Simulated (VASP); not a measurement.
# GaAs in VASP: notebook, part 2 of 2

VASP 6.6.1.

### 3 Single point, PBE+U

INCAR reads:

```
SYSTEM = GaAs
PREC = Accurate
ENCUT = 500
EDIFF = 1E-6
ISMEAR = 0
SIGMA = 0.1
LREAL = .FALSE.
LASPH = .TRUE.
NELM = 200
ALGO = Normal
ISIF = 2
LWAVE = .FALSE.
LCHARG = .TRUE.
LDAU = .TRUE.
LDAUTYPE = 2
LDAUL = 2 -1
LDAUU = 4.1 0
LDAUJ = 0 0
LDAUPRINT = 1
GGA = PE
LELF = .TRUE.
LVHAR = .TRUE.
ISYM = 0
NBANDS = 16
GGA_COMPAT = .FALSE.
```

KPOINTS reads:

```
Automatic mesh
0
G
  1 2 4
  0 0 0
```

POSCAR reads:

```
GaAs
1.0
    0.0000000000      2.8750910496      2.8750910496
    2.8750910496      0.0000000000      2.8750910496
    2.8750910496      2.8750910496      0.0000000000
Ga As
1 1
Direct
    0.0000000000      0.0000000000      0.0000000000
    0.2500000000      0.2500000000      0.2500000000
```

Potentials or basis: VASP PAW PBE potentials, release 64 (Ga_d, As).

Launch:

```console
$ cat potpaw_PBE.64/Ga_d/POTCAR potpaw_PBE.64/As/POTCAR > POTCAR
$ mpirun -np 1 vasp_std > vasp.out
```

OUTCAR:

```text
SYSTEM = GaAs
   PREC = Accurate
   ENCUT = 500
   EDIFF = 1E-6
   ISMEAR = 0
   LREAL = .FALSE.
   LASPH = .TRUE.
   NELM = 200
   ISIF = 2
   GGA = PE
   ISYM = 0

 ion  position               nearest neighbor table
   1  0.000  0.000  0.000-   2 2.49   2 2.49   2 2.49   2 2.49
   2  0.250  0.250  0.250-   1 2.49   1 2.49   1 2.49   1 2.49

IMPORTANT INFORMATION: All symmetrisations will be switched off!
NOSYMM: (Re-)initialisation of all symmetry stuff for point group C_1.

----------------------------------------------------------------------------------------

                                     Primitive cell

  volume of cell :      47.5319

  direct lattice vectors                    reciprocal lattice vectors
     0.000000000  2.875091050  2.875091050    -0.173907536  0.173907536  0.173907536
     2.875091050  0.000000000  2.875091050     0.173907536 -0.173907536  0.173907536
     2.875091050  2.875091050  0.000000000     0.173907536  0.173907536 -0.173907536

  length of vectors
     4.065992755  4.065992755  4.065992755     0.301216688  0.301216688  0.301216688

  position of ions in fractional coordinates (direct lattice)
     0.000000000  0.000000000  0.000000000
     0.250000000  0.250000000  0.250000000

  ion indices of the primitive-cell ions
   primitive index   ion index
                 1           1
                 2           2

----------------------------------------------------------------------------------------

 KPOINTS: Automatic mesh

[... 138 lines left out ...]
  o =  0.9954  v =  0.0000  0.0000  0.0000  0.0000  0.0000  0.0179 -0.1699  0.4926 -0.0179 -0.8532      0.0000  0.0000  0.0000  0.0000  0.0000  0.0000  0.0000  0.0000  0.0000  0.0000
  o =  1.0105  v =  0.0000  0.0000  0.0000  0.0000  0.0000 -0.6669  0.3227  0.0399  0.6669 -0.0691      0.0000  0.0000  0.0000  0.0000  0.0000  0.0000  0.0000  0.0000  0.0000  0.0000
  o =  1.0105  v = -0.6669  0.3227  0.0399  0.6669 -0.0691  0.0000  0.0000  0.0000  0.0000  0.0000      0.0000  0.0000  0.0000  0.0000  0.0000  0.0000  0.0000  0.0000  0.0000  0.0000
  o =  1.0178  v =  0.0000  0.0000  0.0000  0.0000  0.0000  0.2344  0.9311  0.0760 -0.2344 -0.1317      0.0000  0.0000  0.0000  0.0000  0.0000  0.0000  0.0000  0.0000  0.0000  0.0000
  o =  1.0178  v =  0.2344  0.9311  0.0760 -0.2344 -0.1317  0.0000  0.0000  0.0000  0.0000  0.0000      0.0000  0.0000  0.0000  0.0000  0.0000  0.0000  0.0000  0.0000  0.0000  0.0000
  o =  1.0190  v = -0.7070  0.0000 -0.0173 -0.7070 -0.0100  0.0000  0.0000  0.0000  0.0000  0.0000      0.0000  0.0000  0.0000  0.0000  0.0000  0.0000  0.0000  0.0000  0.0000  0.0000
  o =  1.0190  v =  0.0000  0.0000  0.0000  0.0000  0.0000 -0.7070  0.0000 -0.0173 -0.7070 -0.0100      0.0000  0.0000  0.0000  0.0000  0.0000  0.0000  0.0000  0.0000  0.0000  0.0000

 number of electron      17.9999988 magnetization

 Free energy of the ion-electron system (eV)
  ---------------------------------------------------
  ext. energy  EPLUGINS =         0.00000000
  ---------------------------------------------------
  free energy    TOTEN  =        -4.80332899 eV

  energy without entropy =       -4.79326578  energy(sigma->0) =       -4.79829738

 E-fermi :   3.8224     XC(G=0):  -9.1772

 val. band max:        3.7277126011   @ k =   0.0000   0.0000   0.0000
 cond. band min:       3.8916757226   @ k =   0.0000   0.0000   0.0000
 fundamental gap:      0.1639631215
 Fermi energy:         3.8223685404

 k-point     1 :       0.0000    0.0000    0.0000
  band No.  band energies     occupation
      1     -13.3486      2.00000
      2     -13.3159      2.00000
      3     -13.2867      2.00000
      4     -13.2199      2.00000
      5     -13.1420      2.00000
      6      -8.5504      2.00000
[... 91 lines left out ...]
      3     -13.2848      2.00000
      4     -13.2355      2.00000
      5     -13.1330      2.00000
      6      -6.2142      2.00000
[... 8 lines left out ...]
     15      16.3179      0.00000
     16      16.4166      0.00000

------------------------ aborting loop because EDIFF is reached ----------------------------------------

  FORCE on cell =-STRESS in cart. coord.  units (eV):
  Direction    XX          YY          ZZ          XY          YZ          ZX
  --------------------------------------------------------------------------------------
  -------------------------------------------------------------------------------------
  Total        1.5776116      2.9083405      2.9083397     -0.5943346      3.2928358      0.5944183
  in kB       53.1772508     98.0327147     98.0326869    -20.0334995    110.9930672     20.0363184
  external PRESSURE =      83.0808842 kB  Pullay stress =       0.0000000 kB

 VOLUME and BASIS-vectors are now :
 -----------------------------------------------------------------------------
  energy-cutoff  :      500.00
  volume of cell :       47.53
      direct lattice vectors                 reciprocal lattice vectors
     0.000000000  2.875091050  2.875091050    -0.173907536  0.173907536  0.173907536
     2.875091050  0.000000000  2.875091050     0.173907536 -0.173907536  0.173907536
     2.875091050  2.875091050  0.000000000     0.173907536  0.173907536 -0.173907536

 POSITION                                       TOTAL-FORCE (eV/Angst)
 -----------------------------------------------------------------------------------
      0.00000      0.00000      0.00000        -0.805598     -0.171315      0.171307
      1.43755      1.43755      1.43755         0.805598      0.171315     -0.171307
 -----------------------------------------------------------------------------------
    total drift:                                0.000238      0.000108     -0.000115

  FREE ENERGIE OF THE ION-ELECTRON SYSTEM (eV)
  ---------------------------------------------------
  free  energy   TOTEN  =        -4.8033289865 eV

  energy  without entropy=       -4.7932657761  energy(sigma->0) =       -4.79829738
```

OSZICAR:

```text
N       E                     dE             d eps       ncg     rms          rms(c)
DAV:   1     0.915335504872E+02    0.91534E+02   -0.88596E+03   192   0.151E+03
DAV:   2     0.259435764797E+01   -0.88939E+02   -0.84688E+02   232   0.321E+02
DAV:   3    -0.507485496763E+01   -0.76692E+01   -0.76479E+01   224   0.696E+01
DAV:   4    -0.521662795754E+01   -0.14177E+00   -0.14176E+00   248   0.107E+01
DAV:   5    -0.521819990686E+01   -0.15719E-02   -0.15719E-02   224   0.108E+00    0.389E+00
DAV:   6    -0.483150208581E+01    0.38670E+00   -0.55692E-01   296   0.874E+00    0.233E+00
DAV:   7    -0.479329980313E+01    0.38202E-01   -0.17426E-01   248   0.239E+00    0.954E-01
DAV:   8    -0.480126561191E+01   -0.79658E-02   -0.27688E-02   200   0.185E+00    0.191E-01
DAV:   9    -0.480277341415E+01   -0.15078E-02   -0.41147E-03   232   0.947E-01    0.751E-02
DAV:  10    -0.480314090898E+01   -0.36749E-03   -0.50502E-04   232   0.187E-01    0.372E-02
DAV:  11    -0.480333149034E+01   -0.19058E-03   -0.23245E-04   224   0.127E-01    0.154E-02
DAV:  12    -0.480332805305E+01    0.34373E-05   -0.13902E-05   248   0.376E-02    0.935E-03
DAV:  13    -0.480332898652E+01   -0.93347E-06   -0.25860E-06   224   0.103E-02
   1 F= -.48033290E+01 E0= -.47982974E+01  d E =-.100632E-01
```

Run time: 5.5 s. Hardware: 1 thread of Intel Xeon 6975P-C (Granite Rapids), shared host; peak memory 0.15 GiB.

What came out:

```
Free energy            : -4.8033 eV
Pressure               : 8.3 GPa
Band gap on the k mesh : 0.16 eV, direct
```

Levels at points of the mesh, in eV from the valence-band top:
| k point | band 6 | band 7 | band 8 | band 9 | band 10 | band 11 | band 12 | band 13 |
| --- | --- | --- | --- | --- | --- | --- | --- | --- |
| (0.00, 0.00, 0.00) | -12.28 | -0.04 | -0.03 | 0.00 | 0.16 | 3.53 | 3.56 | 3.61 |
| (0.00, 0.50, 0.00) | -10.66 | -6.43 | -1.07 | -1.07 | 0.77 | 4.38 | 4.40 | 7.57 |
| (0.00, 0.00, 0.50) | -10.68 | -6.39 | -1.07 | -1.06 | 0.71 | 4.38 | 4.42 | 7.56 |
| (0.00, 0.50, 0.50) | -9.94 | -6.71 | -2.51 | -2.50 | 1.35 | 1.56 | 9.65 | 9.71 |

Eigenvalues of the final occupation matrices:
```tsv
site	spin	trace	eigenvalues
site 1 d	1	5.04	0.99 1.00 1.01 1.02 1.02
site 1 d	2	5.04	0.99 1.00 1.01 1.02 1.02
```

Caveat: the k points lie up to 1.89 Å⁻¹ apart; the U is typed as a test and isn't derived for this compound.
